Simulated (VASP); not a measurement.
A run of VASP 6.6.1 is set up as follows.

Contents of INCAR:

```
PREC = Accurate
ENCUT = 600
EDIFF = 1E-6
ISMEAR = 0
SIGMA = 0.05
LREAL = F
LASPH = T
NELM = 120
ALGO = Normal
ISIF = 2
LWAVE = F
LCHARG = F
GGA = PS
NBANDS = 24
GGA_COMPAT = F
```

Contents of KPOINTS:

```
regular mesh
0
Gamma
  6 6 6
```

POSCAR

```
KMgF3
1.0
    3.9913706845      0.0000000000      0.0000000000
    0.0000000000      3.9913706845      0.0000000000
    0.0000000000      0.0000000000      3.9913706845
K Mg F
1 1 3
Direct
    0.5000000000      0.5000000000      0.5000000000
    0.0000000000      0.0000000000      0.0000000000
    0.5000000000      0.0000000000      0.0000000000
    0.0000000000      0.5000000000      0.0000000000
    0.0000000000      0.0000000000      0.5000000000
```

Potentials or basis: VASP PAW PBE potentials, release 64 (K_sv, Mg, F).

Command:

```console
$ cat potpaw_PBE.64/K_sv/POTCAR potpaw_PBE.64/Mg/POTCAR potpaw_PBE.64/F/POTCAR > POTCAR
$ mpirun -np 1 vasp_std > vasp.out
```

**Question.** Estimate the pressure.

**Answer.** -0.5 GPa.

**Question.** What does it give for the band gap on the k mesh?

**Answer.** 7.09 eV (least direct gap 7.42 eV).

Caveat: the PAW data sets were made with another functional, which shifts forces and pressure a little. A k mesh can miss the band edges.

Time and hardware: the PBEsol single point behind this (5 atoms in its input) took 38 s of wall time on one MPI rank of Intel Xeon 8481C. The host was shared with other jobs, which can slow a run.
